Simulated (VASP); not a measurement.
# Si3C (Pmmn) in VASP: single point with PBE

Aim: the single point of Si3C with PBE.

Program: VASP 6.6.1. These are calculated values, not measurements. Logs are shortened: lines on timing, memory, paths and dates and some standing lists are left out, and cuts for length are marked.

## Step 1: The cell of the first run

It takes space group Pmmn (No. 59, orthorhombic). Conventional cell: a = 3.428 Å, b = 7.040 Å, c = 4.971 Å, α = 90.00°, β = 90.00°, γ = 90.00°. Within 2.5 Å of Si (site symmetry m) lie 1 C at 1.91 Å and 3 Si at 2.30 to 2.37 Å. Within 2.7 Å of Si (site symmetry mm2) lie 2 C at 2.00 Å and 2 Si at 2.37 Å. C (site symmetry mm2) has 4 Si at 1.91 to 2.00 Å within 2.5 Å.

The cell was generated, and may not be a known phase.

## Step 2: Single point, PBE

File INCAR:

```
SYSTEM = Si3C
ALGO = Normal
EDIFF = 1E-6
ENCUT = 520
GGA = PE
ISIF = 2
ISMEAR = 0
LASPH = .TRUE.
LCHARG = .TRUE.
LELF = .TRUE.
LREAL = .FALSE.
LVHAR = .TRUE.
LWAVE = .FALSE.
NBANDS = 26
NELM = 60
PREC = Accurate
SIGMA = 0.1
```

File KPOINTS:

```
k-points
0
G
  12 6 8
  0 0 0
```

File POSCAR:

```
Si3C
1.0
    3.4284115389      0.0000000000      0.0000000000
    0.0000000000      7.0399217407      0.0000000000
    0.0000000000      0.0000000000      4.9708739625
Si C
6 2
Direct
    0.5000000000      0.7333128865      0.1522411246
    0.5000000000      0.2666871135      0.1522411246
    0.0000000000      0.7666871135      0.8477588754
    0.0000000000      0.2333128865      0.8477588754
    0.0000000000      0.5000000000      0.5583665693
    0.5000000000      0.0000000000      0.4416334307
    0.5000000000      0.5000000000      0.3493673302
    0.0000000000      0.0000000000      0.6506326698
```

Potentials or basis: VASP PAW PBE potentials, release 64 (Si, C).

Started as:

```
> cat potpaw_PBE.64/Si/POTCAR potpaw_PBE.64/C/POTCAR > POTCAR
> mpirun -np 1 vasp_std > vasp.out
```

OUTCAR:

```text
SYSTEM = Si3C
   EDIFF = 1E-6
   ENCUT = 520
   GGA = PE
   ISIF = 2
   ISMEAR = 0
   LASPH = .TRUE.
   LREAL = .FALSE.
   NELM = 60
   PREC = Accurate

 ion  position               nearest neighbor table
   1  0.500  0.733  0.152-   7 1.91   3 2.30   3 2.30   6 2.37   5 3.12   5 3.12
   2  0.500  0.267  0.152-   7 1.91   4 2.30   4 2.30   6 2.37   5 3.12   5 3.12
   3  0.000  0.767  0.848-   8 1.91   1 2.30   1 2.30   5 2.37   6 3.12   6 3.12
   4  0.000  0.233  0.848-   8 1.91   2 2.30   2 2.30   5 2.37   6 3.12   6 3.12
   5  0.000  0.500  0.558-   7 2.00   7 2.00   3 2.37   4 2.37   1 3.12   1 3.12   2 3.12   2 3.12

   6  0.500  0.000  0.442-   8 2.00   8 2.00   1 2.37   2 2.37   3 3.12   3 3.12   4 3.12   4 3.12

   7  0.500  0.500  0.349-   1 1.91   2 1.91   5 2.00   5 2.00
   8  0.000  0.000  0.651-   3 1.91   4 1.91   6 2.00   6 2.00

  LATTYP: Found a simple orthorhombic cell.
 ALAT       =     3.4284115389
 B/A-ratio  =     1.4499058547
 C/A-ratio  =     2.0534062673

  Lattice vectors:

 A1 = (  -3.4284115389,   0.0000000000,   0.0000000000)
 A2 = (   0.0000000000,   0.0000000000,   4.9708739625)
 A3 = (   0.0000000000,   7.0399217407,   0.0000000000)

Analysis of symmetry for initial positions (statically):
=====================================================================
 Subroutine PRICEL returns:
 Original cell was already a primitive cell.

 Routine SETGRP: Setting up the symmetry group for a
 simple orthorhombic supercell.

 Subroutine GETGRP returns: Found  8 space group operations
 (whereof  4 operations were pure point group operations)
 out of a pool of  8 trial point group operations.

The static configuration has the point symmetry C_2v.
 The point group associated with its full space group is D_2h.

Analysis of symmetry for dynamics (positions and initial velocities):
=====================================================================
 Subroutine PRICEL returns:
 Original cell was already a primitive cell.

 Routine SETGRP: Setting up the symmetry group for a
 simple orthorhombic supercell.

 Subroutine GETGRP returns: Found  8 space group operations
 (whereof  4 operations were pure point group operations)
 out of a pool of  8 trial point group operations.

The dynamic configuration has the point symmetry C_2v.
 The point group associated with its full space group is D_2h.

 Subroutine INISYM returns: Found  8 space group operations
 (whereof  4 operations are pure point group operations),
 and found     1 'primitive' translations

----------------------------------------------------------------------------------------

                                     Primitive cell

  volume of cell :     119.9758

  direct lattice vectors                    reciprocal lattice vectors
     3.428411539  0.000000000  0.000000000     0.291680269  0.000000000  0.000000000
     0.000000000  7.039921741  0.000000000     0.000000000  0.142047034  0.000000000
     0.000000000  0.000000000  4.970873962     0.000000000  0.000000000  0.201171868

  length of vectors
     3.428411539  7.039921741  4.970873962     0.291680269  0.142047034  0.201171868

  position of ions in fractional coordinates (direct lattice)
     0.500000000  0.733312887  0.152241125
     0.500000000  0.266687113  0.152241125
     0.000000000  0.766687113  0.847758875
     0.000000000  0.233312887  0.847758875
     0.000000000  0.500000000  0.558366569
     0.500000000  0.000000000  0.441633431
     0.500000000  0.500000000  0.349367330
     0.000000000  0.000000000  0.650632670

  ion indices of the primitive-cell ions
   primitive index   ion index
                 1           1
                 2           2
                 3           3
                 4           4
                 5           5
                 6           6
                 7           7
                 8           8

----------------------------------------------------------------------------------------

 KPOINTS: k-points

Automatic generation of k-mesh.
 Grid dimensions read from file:
 generate k-points for:   12    6    8

 Generating k-lattice:

  Cartesian coordinates                     Fractional coordinates (reciprocal lattice)
     0.024306689  0.000000000  0.000000000     0.083333333  0.000000000  0.000000000
     0.000000000  0.023674506  0.000000000     0.000000000  0.166666667  0.000000000
     0.000000000  0.000000000  0.025146483     0.000000000  0.000000000  0.125000000

  Length of vectors
     0.024306689  0.023674506  0.025146483

  Shift w.r.t. Gamma in fractional coordinates (k-lattice)
     0.000000000  0.000000000  0.000000000

 Subroutine IBZKPT returns following result:
 ===========================================

 Found    140 irreducible k-points:

 Following reciprocal coordinates:
            Coordinates               Weight
  0.000000  0.000000  0.000000      1.000000
  0.083333  0.000000  0.000000      2.000000
  0.166667  0.000000  0.000000      2.000000
  0.250000  0.000000  0.000000      2.000000
  0.333333  0.000000  0.000000      2.000000
  0.416667  0.000000  0.000000      2.000000
[... 16 lines left out ...]
  0.083333  0.500000  0.000000      2.000000
  0.166667  0.500000  0.000000      2.000000
 [... further k-points ...]
   k-points           NKPTS =    140   k-points in BZ     NKDIM =    140   number of bands    NBANDS=     26
   number of dos      NEDOS =    301   number of ions     NIONS =      8
   total plane-waves  NPLWV =  60480
   dimension x,y,z NGX =    28 NGY =   54 NGZ =   40
   dimension x,y,z NGXF=    56 NGYF=  108 NGZF=   80
   ions per type =               6   2
   NGX,Y,Z   is equivalent  to a cutoff of  13.58, 12.75, 13.38 a.u.
   NGXF,Y,Z  is equivalent  to a cutoff of  27.15, 25.50, 26.76 a.u.
 SYSTEM =  Si3C
   PREC   = accura    normal or accurate (medium, high low for compatibility)
   ISTART =      0    job   : 0-new  1-cont  2-samecut
   ICHARG =      2    charge: 1-file 2-atom 10-const
   ISPIN  =      1    spin polarized calculation?
   LNONCOLLINEAR =      F non collinear calculations
   LSORBIT =      F    spin-orbit coupling
   LASPH  =      T    aspherical Exc in radial PAW
   ENCUT  =  520.0 eV  38.22 Ry    6.18 a.u.   6.37 13.09  9.24*2*pi/ulx,y,z
   NELM   =     60;   NELMIN=  2; NELMDL= -5     # of ELM steps
   EDIFF  = 0.1E-05   stopping-criterion for ELM
   LREAL  =      F    real-space projection
   EDIFFG = 0.1E-04   stopping-criterion for IOM
   NSW    =      0    number of steps for IOM
   IBRION =     -1    ionic relax: 0-MD 1-quasi-New 2-CG
   NFREE  =      0    steps in history (QN), initial steepest desc. (CG)
   ISIF   =      2    stress and relaxation
   ISYM   =      2    0-nonsym 1-usesym 2-fastsym
   POTIM  = 0.5000    time-step for ionic-motion
   TEBEG  =    0.0;   TEEND  =   0.0 temperature during run
   PSTRESS=    0.0 pullay stress
   NELECT =      32.0000    total number of electrons
   NUPDOWN=      -1.0000    fix difference up-down
   EMIN   =  10.00;   EMAX   =-10.00  energy-range for DOS
   EFERMI =   0.00;   METHOD = LEGACY
   ISMEAR =     0;   SIGMA  =   0.10  broadening in eV -4-tet -1-fermi 0-gaus
   EFERMI_NEDOS =   21; number of points for ismear=-14 and -15
   IALGO  =     38    algorithm
   IMIX   =      4    mixing-type and parameters
     AMIX     =   0.40;   BMIX     =  1.00
     AMIX_MAG =   1.60;   BMIX_MAG =  1.00
  volume/ion in A,a.u.               =      15.00       101.20
  Fermi-wavevector in a.u.,A,eV,Ry     =   1.053805  1.991403 15.109342  1.110505
  Thomas-Fermi vector in A             =   2.188941
   LORBIT       =      0    0 simple, 1 ext, 2 COOP (PROOUT), +10 PAW based schemes
   GGA     = PE    functional components
   LHFCALC =     F    Hartree Fock is set to
   AEXX    =    0.0000 exact exchange contribution
   IVDW    =     0    specifies the selected vdW correction
   LEPSILON=     F    determine dielectric tensor
   LRPA    =     F    only Hartree local field effects (RPA)
 non-spin polarized calculation
 Gauss-broadening in eV      SIGMA  =   0.10
  energy-cutoff  :      520.00
  volume of cell :      119.98
 maximum number of plane-waves:      3261
 NGX is ok and might be reduce to    28
   NGX = 13   NGY = 27   NGZ = 19

 number of electron      31.9999998 magnetization

 Free energy of the ion-electron system (eV)
  ---------------------------------------------------
  ext. energy  EPLUGINS =         0.00000000
  ---------------------------------------------------
  free energy    TOTEN  =       -49.59304203 eV

  energy without entropy =      -49.59038727  energy(sigma->0) =      -49.59171465

 E-fermi :   7.7365     XC(G=0): -10.2222

 val. band max:        7.7211550152   @ k =   0.0000   0.0000   0.1250
 cond. band min:       7.7435573398   @ k =   0.0000   0.0000   0.2500
 fundamental gap:      0.0224023246
 Fermi energy:         7.7365092281

 k-point     1 :       0.0000    0.0000    0.0000
  band No.  band energies     occupation
      1      -7.1444      2.00000
      2      -5.8293      2.00000
      3      -3.4655      2.00000
      4      -1.5645      2.00000
      5      -0.9119      2.00000
      6       0.3972      2.00000
[... 18 lines left out ...]
     25      12.5003      0.00000
     26      12.9930      0.00000

 k-point     2 :       0.0833    0.0000    0.0000
  band No.  band energies     occupation
      1      -7.0759      2.00000
      2      -5.7740      2.00000
      3      -3.3877      2.00000
      4      -1.4983      2.00000
      5      -0.9145      2.00000
      6       0.3782      2.00000
[... 18 lines left out ...]
     25      12.5434      0.00000
[... 608 lines left out ...]
     25      12.6449      0.00000
     26      12.6449      0.00000

 k-point    24 :       0.1667    0.5000    0.0000
  band No.  band energies     occupation
      1      -6.3798      2.00000
      2      -6.3798      2.00000
      3      -2.1597      2.00000
      4      -2.1597      2.00000
      5      -0.3907      2.00000
      6      -0.3907      2.00000
[... 18 lines left out ...]
     25      12.7931      0.00000
     26      12.7931      0.00000

 [... further k-points ...]

------------------------ aborting loop because EDIFF is reached ----------------------------------------

  FORCE on cell =-STRESS in cart. coord.  units (eV):
  Direction    XX          YY          ZZ          XY          YZ          ZX
  --------------------------------------------------------------------------------------
  -------------------------------------------------------------------------------------
  Total       -0.0203259     -0.0729104     -0.0307764      0.0000000      0.0000000      0.0000000
  in kB       -0.2714356     -0.9736578     -0.4109941      0.0000000      0.0000000      0.0000000
  external PRESSURE =      -0.5520292 kB  Pullay stress =       0.0000000 kB

 VOLUME and BASIS-vectors are now :
 -----------------------------------------------------------------------------
  energy-cutoff  :      520.00
  volume of cell :      119.98
      direct lattice vectors                 reciprocal lattice vectors
     3.428411539  0.000000000  0.000000000     0.291680269  0.000000000  0.000000000
     0.000000000  7.039921741  0.000000000     0.000000000  0.142047034  0.000000000
     0.000000000  0.000000000  4.970873962     0.000000000  0.000000000  0.201171868

 POSITION                                       TOTAL-FORCE (eV/Angst)
 -----------------------------------------------------------------------------------
      1.71421      5.16247      0.75677        -0.000000      0.007894     -0.005669
      1.71421      1.87746      0.75677         0.000000     -0.007894     -0.005669
      0.00000      5.39742      4.21410         0.000000     -0.007894      0.005669
      0.00000      1.64250      4.21410         0.000000      0.007894      0.005669
      0.00000      3.51996      2.77557         0.000000      0.000000      0.010362
      1.71421      0.00000      2.19530         0.000000      0.000000     -0.010362
      1.71421      3.51996      1.73666         0.000000      0.000000     -0.005570
      0.00000      0.00000      3.23421         0.000000      0.000000      0.005570
 -----------------------------------------------------------------------------------
    total drift:                                0.000000     -0.000000      0.000000

  FREE ENERGIE OF THE ION-ELECTRON SYSTEM (eV)
  ---------------------------------------------------
  free  energy   TOTEN  =       -49.5930420282 eV

  energy  without entropy=      -49.5903872682  energy(sigma->0) =      -49.59171465
```

It took 5.8 min on 1 thread of Intel Xeon Platinum 8488C (Sapphire Rapids), shared host; peak memory 0.45 GiB.

Results:

| Item | Value |
| --- | --- |
| Free energy | -49.5930 eV |
| Pressure | -0.1 GPa |
| Largest force | 0.010 eV/Å |
| Band gap on the k mesh | zero (bands 16 and 17 overlap by 0.33 eV) |

Forces on the atoms (eV/Å):
```
Si   0.000  0.008 -0.006
Si   0.000 -0.008 -0.006
Si   0.000 -0.008  0.006
Si   0.000  0.008  0.006
Si   0.000  0.000  0.010
Si   0.000  0.000 -0.010
C    0.000  0.000 -0.006
C    0.000  0.000  0.006
```

Caveat: semilocal functionals underestimate gaps, and a narrow one can read as zero.

The gap in the log of VASP goes by the Fermi energy; the results here count the filled bands.